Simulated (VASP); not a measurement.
YAl15O23 (a cell with a defect): single point with PBE

System: YAl15O23 (a cell with a defect).

```
CELL_PARAMETERS angstrom
2.40394 1.38792 4.37421
-4.80788 2.77583 8.74841
0.00000 -5.55167 8.74841
ATOMIC_POSITIONS crystal
Al 0.67036 0.32812 0.31260
Al 0.14969 0.07623 0.07217
Al 0.35376 0.17395 0.17795
Al 0.64061 0.31896 0.83447
Al 0.84554 0.42866 0.92678
Al 0.15257 0.06538 0.57623
Al 0.38907 0.17093 0.66867
Al 0.64104 0.83133 0.32159
Al 0.85777 0.93161 0.42186
Al 0.14503 0.57989 0.06909
Al 0.34615 0.68381 0.17310
Al 0.64303 0.82457 0.82451
Al 0.85103 0.92992 0.92380
Al 0.12496 0.57521 0.57954
Al 0.33672 0.67337 0.68411
Y 0.87137 0.42979 0.44441
O 0.45216 0.01993 0.37771
O 0.95486 0.12855 0.27229
O 0.06158 0.37251 0.21657
O 0.74738 0.21566 0.03581
O 0.54761 0.47812 0.12267
O 0.44672 0.02410 0.87758
O 0.94179 0.13129 0.76996
O 0.04773 0.36912 0.72241
O 0.33188 0.24649 0.47112
O 0.24169 0.28286 0.96717
O 0.48311 0.47686 0.65677
O 0.41342 0.52774 0.37911
O 0.94502 0.65531 0.24914
O 0.05694 0.87713 0.22579
O 0.74589 0.71717 0.03272
O 0.24721 0.78249 0.46624
O 0.55673 0.98063 0.11809
O 0.44106 0.52270 0.88220
O 0.91749 0.63209 0.77796
O 0.05352 0.86783 0.72927
O 0.74221 0.70495 0.53319
O 0.24869 0.79018 0.95951
O 0.56733 0.96361 0.62452
```

| Quantity | Value |
| --- | --- |
| Program | VASP 6.6.1 |
| Task | single point |
| Functional | PBE |
| Potentials or basis | VASP PAW PBE potentials, release 64 (Al, Y_sv, O) |
| Cutoff | 520 eV |
| k mesh | 1 × 1 × 1 |
| Occupations | fermi-dirac, width 0.01 eV |
| Spin | no spin polarisation |
| Dipole correction | no |
| Further INCAR settings | LREAL = Auto; ALGO = Normal; EDIFF = 1e-06; NBANDS = 122 |

| Item | Value |
| --- | --- |
| Pressure | 9.1 GPa |
| Largest force | 0.026 eV/Å |
| Band gap on the k mesh | 3.99 eV |

Forces on the atoms (eV/Å):
```
Al  -0.011  0.013 -0.005
Al  -0.006  0.008 -0.008
Al   0.007 -0.001  0.013
Al   0.001 -0.003 -0.007
Al   0.001  0.019  0.000
Al  -0.013  0.013  0.002
Al  -0.009  0.007  0.015
Al   0.012 -0.008  0.000
Al  -0.009  0.006  0.018
Al  -0.006  0.004  0.006
Al  -0.003  0.004  0.015
Al  -0.003  0.008 -0.014
Al   0.002 -0.010  0.008
Al   0.012  0.010 -0.001
Al  -0.002  0.002  0.005
Y    0.009 -0.004 -0.024
O   -0.013 -0.001  0.009
O   -0.003 -0.017 -0.003
O   -0.001 -0.010  0.013
O    0.007 -0.013  0.004
O    0.011 -0.012 -0.005
O    0.003 -0.006  0.004
O    0.006  0.000 -0.003
O   -0.012 -0.006  0.008
O   -0.005  0.007 -0.005
O    0.002 -0.005 -0.005
O    0.006  0.003 -0.016
O    0.005  0.003  0.005
O   -0.006 -0.005 -0.007
O    0.006  0.006 -0.002
O   -0.001 -0.003 -0.004
O   -0.015 -0.011 -0.003
O    0.011 -0.002  0.000
O   -0.004 -0.001 -0.003
O    0.003 -0.003  0.000
O   -0.007  0.000  0.005
O    0.011 -0.005 -0.010
O   -0.001  0.006 -0.003
O    0.016  0.008 -0.002
```

Stress tensor (GPa, compression positive):
```
10.27 -1.70 -1.07
-1.70 12.40 -0.36
-1.07 -0.36  4.70
```

Levels at points of the mesh, in eV from the valence-band top:
```tsv
k point	band 95	band 96	band 97	band 98	band 99	band 100
(0.00, 0.00, 0.00)	-2.24	-2.19	0.00	3.99	4.32	4.39
```

It took 3.8 min on 1 thread of Intel Xeon 8481C, on a shared host, peak memory 0.55 GiB.

Caveat: the k points lie up to 1.22 Å⁻¹ apart.
